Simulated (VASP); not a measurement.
**Ca3Cl2: single point with PBE**

The system is Ca3Cl2.

```
CELL_PARAMETERS angstrom
5.58189 0.00000 0.00000
0.00000 5.58189 0.00000
0.00000 0.00000 5.69840
ATOMIC_POSITIONS crystal
Ca 0.50000 0.50000 0.00000
Ca 0.50000 0.00000 0.50000
Ca 0.00000 0.50000 0.50000
Cl 0.50000 0.00000 0.00000
Cl 0.00000 0.50000 0.00000
```

The cell was generated, and may not be a known phase.

```
Program             : VASP 6.6.1
Task                : single point
Functional          : PBE
Potentials or basis : VASP PAW PBE potentials, release 64 (Ca_sv, Cl)
Cutoff              : 520 eV
k mesh              : 8 × 8 × 8
Occupations         : gaussian, width 0.1 eV
Spin                : no spin polarisation
```

```yaml
Pressure: 0.1 GPa
Band_gap_on_the_k_mesh: zero (bands 22 and 23 overlap by 0.48 eV)
```

Levels at points of the mesh, in eV from the Fermi level:
| k point | band 18 | band 19 | band 20 | band 21 | band 22 | band 23 | band 24 | band 25 | band 26 | band 27 |
| --- | --- | --- | --- | --- | --- | --- | --- | --- | --- | --- |
| (0.00, 0.00, 0.00) | -5.96 | -5.32 | -5.32 | -2.78 | -0.13 | 0.12 | 0.12 | 0.46 | 1.86 | 2.01 |
| (0.50, 0.00, 0.00) | -6.12 | -5.62 | -5.61 | -1.75 | -0.75 | 0.34 | 0.86 | 1.21 | 1.22 | 1.37 |
| (0.50, 0.50, 0.00) | -6.17 | -6.17 | -4.98 | -0.84 | -0.30 | -0.30 | 0.10 | 0.78 | 0.79 | 2.05 |
| (0.00, 0.00, 0.50) | -6.38 | -5.36 | -5.36 | -1.86 | 0.18 | 0.27 | 0.40 | 0.40 | 1.05 | 1.10 |
| (0.50, 0.00, 0.50) | -6.22 | -5.64 | -5.64 | -1.16 | -0.65 | 0.31 | 0.42 | 1.39 | 1.51 | 1.82 |
| (0.50, 0.50, 0.50) | -6.35 | -6.26 | -5.02 | -0.70 | -0.05 | -0.05 | 0.21 | 0.39 | 1.76 | 2.10 |

Run time: 2.9 min on 1 thread of Intel(R) Xeon(R) 6975P-C (Granite Rapids), on a shared host, peak memory 0.46 GiB.
